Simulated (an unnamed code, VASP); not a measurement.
## Two plane-wave programs on CuO

```
Cu O
1.0
     2.34185   -1.71130    0.00000
     2.34185    1.71130    0.00000
    -0.85003    0.00000    5.05787
Cu O
2 2
Cartesian
  0.7459 -0.8557 2.5289
  1.1709 0.8557 0.0000
  1.7043 0.2793 3.7934
  2.1293 -0.2793 1.2645
```

Alike in both runs: task relaxation of cell and atoms; functional revPBE; k mesh 10 × 10 × 5; occupations fermi-dirac, width 0.05 eV; no spin polarisation.

```csv
,VASP,unnamed code
version,VASP 6.6.1,unnamed code
potentials or method,"VASP PAW PBE potentials, release 64 (Cu, O)",unnamed-code PAW
plane-wave cutoff (eV),600,420
valence electrons in the cell,34,50
```

VASP gave:

| Property | Result |
| --- | --- |
| gap on the k mesh at the Fermi level, each at its own relaxed structure (eV) | none |
| relaxed volume (Å³/atom) | 11.48 |
| relaxed length of the cell vector where the two differ most in proportion (Å) | 5.201 |

Q: What did the unnamed code give for the same quantities?

A: gap on the k mesh at the Fermi level, each at its own relaxed structure (eV): none; relaxed volume (Å³/atom): 11.50; relaxed length of the cell vector where the two differ most in proportion (Å): 5.180.

VASP's potentials were made for PBE, not for revPBE. A gap of «none» marks a metal or a gap that the smearing closes. VASP's potentials hold 34 valence electrons a cell and the unnamed code's 50, so a difference there can come from the potentials and not from the codes.

Noted on the unnamed code's run: the plane-wave basis is chosen anew once the cell has moved, so the energies of steps on either side of that aren't comparable.

Time and hardware:

|  | VASP | unnamed code |
| --- | --- | --- |
| wall time | not given | 110 s |
| run on | 1 core | 2 threads |
| processor | Intel Xeon 6975P-C (Granite Rapids) | Arm Neoverse V2 |
| launch command | `mpirun -np 1 vasp_std > vasp.out` | `dft run input.yaml --threads 2 --pin off --max-ram 5632MiB --backend cpu --events-out ev --progress --plain --runs-dir out` |

Each run was timed once on a host shared with other jobs, which can slow it. The unnamed code's time covers its whole relaxation, of 23 steps. The unnamed code was a development build.
